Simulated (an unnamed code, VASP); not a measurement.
## Ru in VASP and in the unnamed code

INCAR

```
SYSTEM = Ru
PREC = Accurate ; ENCUT = 600
EDIFF = 1E-6 ; ISMEAR = -1
SIGMA = 0.15 ; LREAL = .False.
LASPH = .True. ; NELM = 100
ALGO = Normal ; ISIF = 3
LWAVE = .False. ; LCHARG = .False.
GGA = CA ; IBRION = 2
NSW = 80 ; EDIFFG = -0.001
```

The input KPOINTS:

```
Automatic mesh
0
Gamma
  15 15 8
  0 0 0
```

The input POSCAR:

```
Ru
1.0
    2.6742569940      0.0000000000      0.0000000000
   -1.3371284970      2.3159744931      0.0000000000
    0.0000000000      0.0000000000      4.2259775198
Ru
2
Direct
    0.3333333333      0.6666666667      0.2500000000
    0.6666666667      0.3333333333      0.7500000000
```

Input for the unnamed code:

```yaml
crystal:
  lattice:
    - [2.674256994, 0.0, 0.0]
    - [-1.337128497, 2.3159744931, 0.0]
    - [0.0, 0.0, 4.2259775198]
  atoms:
    - { symbol: Ru, position: [0.3333333333, 0.6666666667, 0.25] }
    - { symbol: Ru, position: [0.6666666667, 0.3333333333, 0.75] }
basis:
  ecutwfc: 600.0
kpoints:
  mp_grid: { grid: [15, 15, 8] }
hamiltonian:
  xc: lda
  pseudopotentials: { kind: paw, paw: { folder: soft_1 } }
scf:
  occupations: { method: fermi_dirac, width: 0.15 }
output:
  forces: true
  stress: true
  eigenvalues: true
relax:
  adjacent_minimum: "off"
  f_tol: 0.001
  max_steps: 60
  cell: { stress_tol: 0.01 }
```

Alike in both runs: task relaxation of cell and atoms; functional LDA; k mesh 15 × 15 × 8; occupations fermi-dirac, width 0.15 eV; no spin polarisation.

|  | VASP | unnamed code |
| --- | --- | --- |
| version | VASP 6.6.1 | unnamed code |
| potentials or method | VASP PAW LDA potentials, release 64 (Ru_pv), cutoff 600 eV | scalar-relativistic, plane waves, PAW |
| valence electrons in the cell | 28 | 32 |

```csv
,VASP,unnamed code,unnamed code less VASP
"gap on the k mesh at the Fermi level, each at its own relaxed structure (eV)",none,none,-
relaxed volume (Å³/atom),13.14,13.10,-0.032
relaxed cell length with the largest relative difference (Å),4.230,4.226,-0.0037
```

LDA's correlation is that of Perdew and Zunger in VASP and of Perdew and Wang (1992) in the unnamed code. A gap of «none» marks a metal or a gap that the smearing closes. VASP's potentials hold 28 valence electrons a cell and the unnamed code's 32, so a difference there can come from the potentials and not from the codes.

Time and hardware:

|  | VASP | unnamed code |
| --- | --- | --- |
| wall time | not given | 7.8 s |
| run on | 1 core | 4 threads |
| processor | Intel Xeon 6975P-C (Granite Rapids) | Intel Xeon Platinum 8259CL (Skylake/Cascade Lake) |
| launch command | `mpirun -np 1 vasp_std > vasp.out` | `dft run input.yaml --threads 4 --pin off --max-ram 10240MiB --backend cpu --events-out ev --progress --plain --runs-dir out` |

Each run was timed once on a host shared with other jobs, which can slow it. The unnamed code's time covers its whole relaxation, of 4 steps. The unnamed code was a development build.
